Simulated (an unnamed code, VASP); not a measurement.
## Ir3Ru2: VASP beside the unnamed code

```
CELL_PARAMETERS angstrom
2.73984 0.00000 0.00000
-1.36992 2.37277 0.00000
0.00000 0.00000 21.87562
ATOMIC_POSITIONS crystal
Ru 0.66667 0.33333 0.09979
Ru 0.66667 0.33333 0.29868
Ru 0.66667 0.33333 0.70132
Ru 0.66667 0.33333 0.90021
Ir 0.33333 0.66667 0.00000
Ir 0.33333 0.66667 0.19919
Ir 0.33333 0.66667 0.39716
Ir 0.33333 0.66667 0.60284
Ir 0.33333 0.66667 0.80081
Ir 0.66667 0.33333 0.50000
```

Alike in both runs: task single point; functional PBE; k mesh 12 × 12 × 1; occupations gaussian, width 0.2 eV; no spin polarisation.

```csv
,VASP,unnamed code
version,VASP 6.6.1,unnamed code
potentials or method,"VASP PAW PBE potentials, release 64 (Ru_pv, Ir)","scalar-relativistic, plane waves, PAW"
plane-wave cutoff (eV),500,420
valence electrons in the cell,110,166
```

The unnamed code gave:

```
gap on the k mesh at the Fermi level (eV)                     : none
pressure (GPa)                                                : 0.3
traceless stress, the component that is largest in VASP (GPa) : 0.22
rms of the force components (eV/Å)                            : 0.009
```

**Question.** Which values does VASP return?

**Answer.** gap on the k mesh at the Fermi level (eV): none; pressure (GPa): 0.6; traceless stress, the component that is largest in VASP (GPa): 0.23; rms of the force components (eV/Å): 0.015.

Atom by atom the forces differ by 0.006 eV/Å (rms over components). A gap of «none» marks a metal or a gap that the smearing closes. VASP's potentials hold 110 valence electrons a cell and the unnamed code's 166, so a difference there can come from the potentials and not from the codes.

Spin-orbit coupling is off throughout.

Time and hardware:

|  | VASP | unnamed code |
| --- | --- | --- |
| wall time | not given | 5.2 s |
| run on | 4 cores (one MPI rank each) | 4 threads |
| processor | Intel Xeon 6975P-C (Granite Rapids) | Arm Neoverse V2 |
| launch command | `mpirun -np 4 vasp_std > vasp.out` | `dft run input.yaml --threads 4 --pin off --max-ram 8192MiB --backend cpu --events-out ev --progress --plain --runs-dir out` |

Each time is that of a single run on a host shared with other jobs, which can slow it. A time includes anything else that the run computed. The unnamed code was a development build. These times show the scale of the cost.
